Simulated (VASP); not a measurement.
# Sn in VASP: single point with r2SCAN

Aim: the single point of Sn with r2SCAN.

Program: VASP 6.6.1. These are calculated values, not measurements. Logs are shortened: lines on timing, memory, paths and dates and some standing lists are left out, and cuts for length are marked.

### 1 The cell of the first run

The cell holds a slab with vacuum, 4 atoms: a = 4.643 Å, b = 4.643 Å, c = 20.925 Å, α = 90.00°, β = 90.00°, γ = 90.00°.

### 2 Single point, r2SCAN

The input, POSCAR:

```
Sn
1.0
    4.6431605176      0.0000000000      0.0000000000
    0.0000000000      4.6431605176      0.0000000000
    0.0000000000      0.0000000000     20.9248000000
Sn
4
Direct
    0.0000000000      0.2500000000      0.3813017464
    0.5000000000      0.2500000000      0.4593616520
    0.5000000000      0.7500000000      0.5406383472
    0.0000000000      0.7500000000      0.6186982544
```

The input, INCAR.step1:

```
SYSTEM = Sn
PREC = Accurate
ENCUT = 440
ISMEAR = -1
SIGMA = 0.02
LREAL = .False.
LASPH = .True.
NELM = 120
NBANDS = 36
GGA = PE
ALGO = Normal
EDIFF = 1E-5
LWAVE = .True.
LCHARG = .False.
GGA_COMPAT = .False.
NELMDL = -8
```

The input, INCAR.step2:

```
SYSTEM = Sn
PREC = Accurate
ENCUT = 440
EDIFF = 1E-6
ISMEAR = -1
SIGMA = 0.02
LREAL = .False.
LASPH = .True.
NELM = 120
ALGO = Normal
ISIF = 2
LWAVE = .False.
LCHARG = .True.
METAGGA = R2SCAN
LMIXTAU = .True.
LELF = .True.
LVHAR = .True.
NBANDS = 36
ISTART = 1
GGA_COMPAT = .False.
```

The input, KPOINTS:

```
Automatic mesh
0
Gamma
  7 7 1
  0 0 0
```

Potentials or basis: VASP PAW PBE potentials, release 64 (Sn_d).

The run is started by

```console
$ cat potpaw_PBE.64/Sn_d/POTCAR > POTCAR
$ cp INCAR.step1 INCAR
$ mpirun -np 1 vasp_std > vasp.out
$ cp INCAR.step2 INCAR
$ mpirun -np 1 vasp_std > vasp.out
```

OUTCAR:

```text
SYSTEM = Sn
   PREC = Accurate
   ENCUT = 440
   EDIFF = 1E-6
   ISMEAR = -1
   LREAL = .False.
   LASPH = .True.
   NELM = 120
   ISIF = 2
   METAGGA = R2SCAN
   ISTART = 1

 ion  position               nearest neighbor table
   1  0.000  0.250  0.381-   2 2.84   2 2.84
   2  0.500  0.250  0.459-   1 2.84   1 2.84   3 2.88   3 2.88
   3  0.500  0.750  0.541-   4 2.84   4 2.84   2 2.88   2 2.88
   4  0.000  0.750  0.619-   3 2.84   3 2.84

  LATTYP: Found a simple tetragonal cell.
 ALAT       =     4.6431605176
 C/A-ratio  =     4.5065855296

  Lattice vectors:

 A1 = (   4.6431605176,   0.0000000000,   0.0000000000)
 A2 = (   0.0000000000,   4.6431605176,   0.0000000000)
 A3 = (   0.0000000000,   0.0000000000,  20.9248000000)

Analysis of symmetry for initial positions (statically):
=====================================================================
 Subroutine PRICEL returns:
 Original cell was already a primitive cell.

 Routine SETGRP: Setting up the symmetry group for a
 simple tetragonal supercell.

 Subroutine GETGRP returns: Found  8 space group operations
 (whereof  4 operations were pure point group operations)
 out of a pool of 16 trial point group operations.

The static configuration has the point symmetry C_2h.
 The point group associated with its full space group is D_2h.

Analysis of symmetry for dynamics (positions and initial velocities):
=====================================================================
 Subroutine PRICEL returns:
 Original cell was already a primitive cell.

 Routine SETGRP: Setting up the symmetry group for a
 simple tetragonal supercell.

 Subroutine GETGRP returns: Found  8 space group operations
 (whereof  4 operations were pure point group operations)
 out of a pool of 16 trial point group operations.

The dynamic configuration has the point symmetry C_2h.
 The point group associated with its full space group is D_2h.

 Subroutine INISYM returns: Found  8 space group operations
 (whereof  4 operations are pure point group operations),
 and found     1 'primitive' translations

----------------------------------------------------------------------------------------

                                     Primitive cell

  volume of cell :     451.1165

  direct lattice vectors                    reciprocal lattice vectors
     4.643160518  0.000000000  0.000000000     0.215370543  0.000000000  0.000000000
     0.000000000  4.643160518  0.000000000     0.000000000  0.215370543  0.000000000
     0.000000000  0.000000000 20.924800000     0.000000000  0.000000000  0.047790182

  length of vectors
     4.643160518  4.643160518 20.924800000     0.215370543  0.215370543  0.047790182

  position of ions in fractional coordinates (direct lattice)
     0.000000000  0.250000000  0.381301746
     0.500000000  0.250000000  0.459361652
     0.500000000  0.750000000  0.540638347
     0.000000000  0.750000000  0.618698254

  ion indices of the primitive-cell ions
   primitive index   ion index
                 1           1
                 2           2
                 3           3
                 4           4

----------------------------------------------------------------------------------------

 KPOINTS: Automatic mesh

Automatic generation of k-mesh.
 Grid dimensions read from file:
 generate k-points for:    7    7    1

 Generating k-lattice:

  Cartesian coordinates                     Fractional coordinates (reciprocal lattice)
     0.030767220  0.000000000  0.000000000     0.142857143  0.000000000  0.000000000
     0.000000000  0.030767220  0.000000000     0.000000000  0.142857143  0.000000000
     0.000000000  0.000000000  0.047790182     0.000000000  0.000000000  1.000000000

  Length of vectors
     0.030767220  0.030767220  0.047790182

  Shift w.r.t. Gamma in fractional coordinates (k-lattice)
     0.000000000  0.000000000  0.000000000

 Subroutine IBZKPT returns following result:
 ===========================================

 Found     16 irreducible k-points:

 Following reciprocal coordinates:
            Coordinates               Weight
  0.000000  0.000000  0.000000      1.000000
  0.142857  0.000000  0.000000      2.000000
  0.000000  0.142857  0.000000      2.000000
  0.285714  0.000000  0.000000      2.000000
  0.000000  0.285714  0.000000      2.000000
  0.428571  0.000000  0.000000      2.000000
[... 8 lines left out ...]
 -0.285714  0.428571  0.000000      4.000000
  0.428571  0.428571  0.000000      4.000000
   k-points           NKPTS =     16   k-points in BZ     NKDIM =     16   number of bands    NBANDS=     36
   number of dos      NEDOS =    301   number of ions     NIONS =      4
   total plane-waves  NPLWV = 147456
   dimension x,y,z NGX =    32 NGY =   32 NGZ =  144
   dimension x,y,z NGXF=    64 NGYF=   64 NGZF=  288
   ions per type =               4
   NGX,Y,Z   is equivalent  to a cutoff of  11.46, 11.46, 11.44 a.u.
   NGXF,Y,Z  is equivalent  to a cutoff of  22.91, 22.91, 22.88 a.u.
 SYSTEM =  Sn
   PREC   = accura    normal or accurate (medium, high low for compatibility)
   ISTART =      1    job   : 0-new  1-cont  2-samecut
   ICHARG =      0    charge: 1-file 2-atom 10-const
   ISPIN  =      1    spin polarized calculation?
   LNONCOLLINEAR =      F non collinear calculations
   LSORBIT =      F    spin-orbit coupling
   LASPH  =      T    aspherical Exc in radial PAW
   ENCUT  =  440.0 eV  32.34 Ry    5.69 a.u.   7.94  7.94 35.79*2*pi/ulx,y,z
   NELM   =    120;   NELMIN=  2; NELMDL=  0     # of ELM steps
   EDIFF  = 0.1E-05   stopping-criterion for ELM
   LREAL  =      F    real-space projection
   EDIFFG = 0.1E-04   stopping-criterion for IOM
   NSW    =      0    number of steps for IOM
   IBRION =     -1    ionic relax: 0-MD 1-quasi-New 2-CG
   NFREE  =      0    steps in history (QN), initial steepest desc. (CG)
   ISIF   =      2    stress and relaxation
   ISYM   =      2    0-nonsym 1-usesym 2-fastsym
   POTIM  = 0.5000    time-step for ionic-motion
   TEBEG  =    0.0;   TEEND  =   0.0 temperature during run
   PSTRESS=    0.0 pullay stress
   NELECT =      56.0000    total number of electrons
   NUPDOWN=      -1.0000    fix difference up-down
   EMIN   =  10.00;   EMAX   =-10.00  energy-range for DOS
   EFERMI =   0.00;   METHOD = LEGACY
   ISMEAR =    -1;   SIGMA  =   0.02  broadening in eV -4-tet -1-fermi 0-gaus
   EFERMI_NEDOS =   21; number of points for ismear=-14 and -15
   IALGO  =     38    algorithm
   IMIX   =      4    mixing-type and parameters
     AMIX     =   0.40;   BMIX     =  1.00
     AMIX_MAG =   1.60;   BMIX_MAG =  1.00
  volume/ion in A,a.u.               =     112.78       761.07
  Fermi-wavevector in a.u.,A,eV,Ry     =   0.816660  1.543264  9.074181  0.666934
  Thomas-Fermi vector in A             =   1.926968
   LORBIT       =      0    0 simple, 1 ext, 2 COOP (PROOUT), +10 PAW based schemes
   METAGGA = R2SCAN    functional components
   LHFCALC =     F    Hartree Fock is set to
   AEXX    =    0.0000 exact exchange contribution
   IVDW    =     0    specifies the selected vdW correction
   LEPSILON=     F    determine dielectric tensor
   LRPA    =     F    only Hartree local field effects (RPA)
 non-spin polarized calculation
  energy-cutoff  :      440.00
  volume of cell :      451.12
 maximum number of plane-waves:      9500
   NGX = 15   NGY = 15   NGZ = 71

 number of electron      56.0000020 magnetization

 Free energy of the ion-electron system (eV)
  ---------------------------------------------------
  ext. energy  EPLUGINS =         0.00000000
  ---------------------------------------------------
  free energy    TOTEN  =       -96.33239671 eV

  energy without entropy =      -96.32660125  energy(sigma->0) =      -96.32949898

 E-fermi :  -1.6687     XC(G=0):  -3.5876

 val. band max:       -1.6758715326   @ k =  -0.2857   0.4286   0.0000
 cond. band min:      -1.6003540104   @ k =   0.4286   0.4286   0.0000
 fundamental gap:      0.0755175222
 Fermi energy:        -1.6686810675

 k-point     1 :       0.0000    0.0000    0.0000
  band No.  band energies     occupation
      1     -23.6314      2.00000
      2     -23.6250      2.00000
      3     -23.5884      2.00000
      4     -23.5718      2.00000
      5     -23.5680      2.00000
      6     -23.5498      2.00000
[... 28 lines left out ...]
     35       2.9613      0.00000
     36       3.3055      0.00000

 k-point     2 :       0.1429    0.0000    0.0000
  band No.  band energies     occupation
      1     -23.6363      2.00000
      2     -23.6310      2.00000
      3     -23.5886      2.00000
      4     -23.5772      2.00000
      5     -23.5643      2.00000
      6     -23.5473      2.00000
[... 28 lines left out ...]
     35       3.2232      0.00000
     36       3.3151      0.00000

 k-point     3 :       0.0000    0.1429    0.0000
  band No.  band energies     occupation
      1     -23.6308      2.00000
      2     -23.6277      2.00000
      3     -23.5882      2.00000
      4     -23.5739      2.00000
      5     -23.5621      2.00000
      6     -23.5487      2.00000
[... 28 lines left out ...]
     35       3.0579      0.00000
     36       3.4728      0.00000

 k-point     4 :       0.2857    0.0000    0.0000
  band No.  band energies     occupation
      1     -23.6467      2.00000
      2     -23.6400      2.00000
      3     -23.5903      2.00000
      4     -23.5807      2.00000
      5     -23.5467      2.00000
      6     -23.5455      2.00000
[... 28 lines left out ...]
     35       3.2656      0.00000
     36       3.3152      0.00000

 k-point     5 :       0.0000    0.2857    0.0000
  band No.  band energies     occupation
      1     -23.6305      2.00000
      2     -23.6297      2.00000
      3     -23.5874      2.00000
      4     -23.5783      2.00000
      5     -23.5502      2.00000
      6     -23.5466      2.00000
[... 343 lines left out ...]
 k-point    14 :       0.4286    0.2857    0.0000
  band No.  band energies     occupation
      1     -23.6504      2.00000
      2     -23.6450      2.00000
      3     -23.5964      2.00000
      4     -23.5722      2.00000
      5     -23.5471      2.00000
      6     -23.5427      2.00000
[... 28 lines left out ...]
     35       3.8521      0.00000
     36       4.3165      0.00000

 k-point    15 :      -0.2857    0.4286    0.0000
  band No.  band energies     occupation
      1     -23.6426      2.00000
      2     -23.6416      2.00000
      3     -23.5854      2.00000
      4     -23.5821      2.00000
      5     -23.5505      2.00000
      6     -23.5476      2.00000
[... 28 lines left out ...]
     35       3.7275      0.00000
     36       3.9996      0.00000

 k-point    16 :       0.4286    0.4286    0.0000
  band No.  band energies     occupation
      1     -23.6479      2.00000
      2     -23.6460      2.00000
      3     -23.5886      2.00000
      4     -23.5791      2.00000
      5     -23.5461      2.00000
      6     -23.5446      2.00000
[... 28 lines left out ...]
     35       3.7653      0.00000
     36       4.2235      0.00000

------------------------ aborting loop because EDIFF is reached ----------------------------------------

  FORCE on cell =-STRESS in cart. coord.  units (eV):
  Direction    XX          YY          ZZ          XY          YZ          ZX
  --------------------------------------------------------------------------------------
  -------------------------------------------------------------------------------------
  Total       -0.4627484     -1.7127042      0.0392923      0.0000000     -0.0000000      0.0000000
  in kB       -1.6434889     -6.0828096      0.1395499      0.0000000     -0.0000000      0.0000000
  external PRESSURE =      -2.5289162 kB  Pullay stress =       0.0000000 kB

 VOLUME and BASIS-vectors are now :
 -----------------------------------------------------------------------------
  energy-cutoff  :      440.00
  volume of cell :      451.12
      direct lattice vectors                 reciprocal lattice vectors
     4.643160518  0.000000000  0.000000000     0.215370543  0.000000000  0.000000000
     0.000000000  4.643160518  0.000000000     0.000000000  0.215370543  0.000000000
     0.000000000  0.000000000 20.924800000     0.000000000  0.000000000  0.047790182

 POSITION                                       TOTAL-FORCE (eV/Angst)
 -----------------------------------------------------------------------------------
      0.00000      1.16079      7.97866         0.000000     -0.000000     -0.008197
      2.32158      1.16079      9.61205         0.000000      0.000000     -0.000646
      2.32158      3.48237     11.31275         0.000000      0.000000      0.000646
      0.00000      3.48237     12.94614         0.000000      0.000000      0.008197
 -----------------------------------------------------------------------------------
    total drift:                                0.000000     -0.000000      0.000015

  FREE ENERGIE OF THE ION-ELECTRON SYSTEM (eV)
  ---------------------------------------------------
  free  energy   TOTEN  =       -96.3323967066 eV

  energy  without entropy=      -96.3266012504  energy(sigma->0) =      -96.32949898
```

Run time: 31 min. Hardware: 1 thread of Oxide Virtual Turin-like, shared host; peak memory 0.45 GiB.

Results:

```yaml
Free_energy: -96.3324 eV
Largest_force: 0.008 eV/Å
Band_gap_on_the_k_mesh: zero (bands 28 and 29 overlap by 0.65 eV)
```

Forces in eV/Å, atoms in the order of the input:
```
Sn   0.000  0.000 -0.008
Sn   0.000  0.000 -0.001
Sn   0.000  0.000  0.001
Sn   0.000  0.000  0.008
```

Caveat: there is no dipole correction, which matters where the two faces differ; the PAW data sets were made with another functional, which shifts forces and pressure a little; spin-orbit coupling is left out, which moves the levels of the heavy elements.

The gap in the log of VASP goes by the Fermi energy; the results here count the filled bands.